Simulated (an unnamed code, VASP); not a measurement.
## InP in VASP and in the unnamed code

```
CELL_PARAMETERS angstrom
0.00000 2.90927 2.86496
2.90927 0.00000 2.86496
2.90927 2.90927 0.00000
ATOMIC_POSITIONS crystal
In 0.00000 0.00000 0.00000
P 0.75000 0.75000 0.75000
```

Change from the starting cell: strain -0.015 along x and y, -0.030 along z, atoms carried along.

Alike in both runs: task single point; functional r2SCAN; k mesh 8 × 8 × 8; occupations gaussian, width 0.05 eV; no spin polarisation.

|  | VASP | unnamed code |
| --- | --- | --- |
| version | VASP 6.6.1 | unnamed code |
| potentials or method | VASP PAW PBE potentials, release 64 (In_d, P) | scalar-relativistic, plane waves, PAW |
| plane-wave cutoff (eV) | 520 | 500 |
| valence electrons in the cell | 18 | 18 |

The unnamed code gave:

```
gap on the k mesh at the Fermi level (eV)                     : 1.33
least direct gap on the mesh (eV)                             : 1.33
pressure (GPa)                                                : 4.7
traceless stress, the component that is largest in VASP (GPa) : 0.41
```

Task: Estimate VASP's values.

Result: gap on the k mesh at the Fermi level (eV): 1.33; least direct gap on the mesh (eV): 1.33; pressure (GPa): 4.6; traceless stress, the component that is largest in VASP (GPa): 0.42.

VASP's potentials were made for PBE, not for r2SCAN.

Time and hardware:

|  | VASP | unnamed code |
| --- | --- | --- |
| wall time | not given | 8.9 s |
| run on | 1 core | 2 threads |
| processor | Intel Xeon Platinum 8375C (Ice Lake) | Intel Xeon at 2.5 GHz (Skylake/Cascade Lake) |
| launch command | `mpirun -np 1 vasp_std > vasp.out` | `dft run input.yaml --threads 2 --pin off --max-ram 5120MiB --backend cpu --events-out ev --progress --plain --runs-dir out` |

Each run was timed once on a shared host, so it is rough. A time includes anything else that the run computed. The unnamed code was a development build.
